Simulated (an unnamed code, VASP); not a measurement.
## PbS: VASP beside the unnamed code

The input INCAR:

```
SYSTEM = PbS
PREC = Accurate ; ENCUT = 500
EDIFF = 1E-7 ; ISMEAR = -1
SIGMA = 0.08 ; LREAL = .False.
LASPH = .True. ; NELM = 120
ALGO = Normal ; ISIF = 3
LWAVE = .False. ; LCHARG = .False.
GGA = CA ; IBRION = 2
NSW = 60 ; EDIFFG = -0.005
GGA_COMPAT = .False. ; NELMIN = 4
```

File KPOINTS:

```
Automatic mesh
0
Gamma
  12 12 12
  0 0 0
```

POSCAR

```
PbS
1.0
    0.0000000000      2.6934405028      2.6934405028
    2.6934405028      0.0000000000      2.6934405028
    2.6934405028      2.6934405028      0.0000000000
Pb S
1 1
Direct
    0.0000000000      0.0000000000      0.0000000000
    0.5000000000      0.5000000000      0.5000000000
```

Input for the unnamed code:

```yaml
crystal:
  lattice:
    - [0.0, 2.6934405028, 2.6934405028]
    - [2.6934405028, 0.0, 2.6934405028]
    - [2.6934405028, 2.6934405028, 0.0]
  atoms:
    - { symbol: Pb, position: [0.0, 0.0, 0.0] }
    - { symbol: S, position: [0.5, 0.5, 0.5] }
kpoints:
  mp_grid: { grid: [12, 12, 12] }
scf:
  occupations: { method: fermi_dirac, width: 0.08 }
hamiltonian:
  xc: lda
  pseudopotentials: { kind: paw }
output:
  forces: true
  stress: true
  write_density: true
  write_potential: true
  elf: true
  volumetric_format: npy
relax:
  f_tol: 0.005
  max_steps: 40
  cell: {}
```

Alike in both runs: task relaxation of cell and atoms; functional LDA; k mesh 12 × 12 × 12; occupations fermi-dirac, width 0.08 eV; no spin polarisation.

|  | VASP | unnamed code |
| --- | --- | --- |
| version | VASP 6.6.1 | unnamed code |
| potentials or method | VASP PAW LDA potentials, release 64 (Pb_d, S) | PAW with the unnamed code's default frozen-core files, scalar-relativistic |
| plane-wave cutoff (eV) | 500 | 420 |
| valence electrons in the cell | 20 | 20 |

VASP gave:

| Property | Result |
| --- | --- |
| relaxed volume (Å³/atom) | 25.02 |
| relaxed cell length with the largest relative difference (Å) | 4.136 |

Estimate the unnamed code's values.

relaxed volume (Å³/atom): 24.97; relaxed cell length with the largest relative difference (Å): 4.133.

LDA's correlation is that of Perdew and Zunger in VASP and of Perdew and Wang (1992) in the unnamed code.

Spin-orbit coupling is off throughout. Noted on VASP's run: the volume moved by over 15 %.

Time and hardware:

|  | VASP | unnamed code |
| --- | --- | --- |
| wall time | not given | 22 s |
| run on | 1 core | 1 thread |
| processor | Intel Xeon 8259CL | Arm Neoverse V1 |
| launch command | `mpirun -np 1 vasp_std > vasp.out` | `dft run input.yaml --threads 1 --pin off --max-ram 2048MiB --backend cpu --events-out ev --progress --plain --runs-dir out` |

Each run was timed once on a host shared with other jobs, which can slow it. The unnamed code's time covers its whole relaxation, of 8 steps. The unnamed code was a development build.
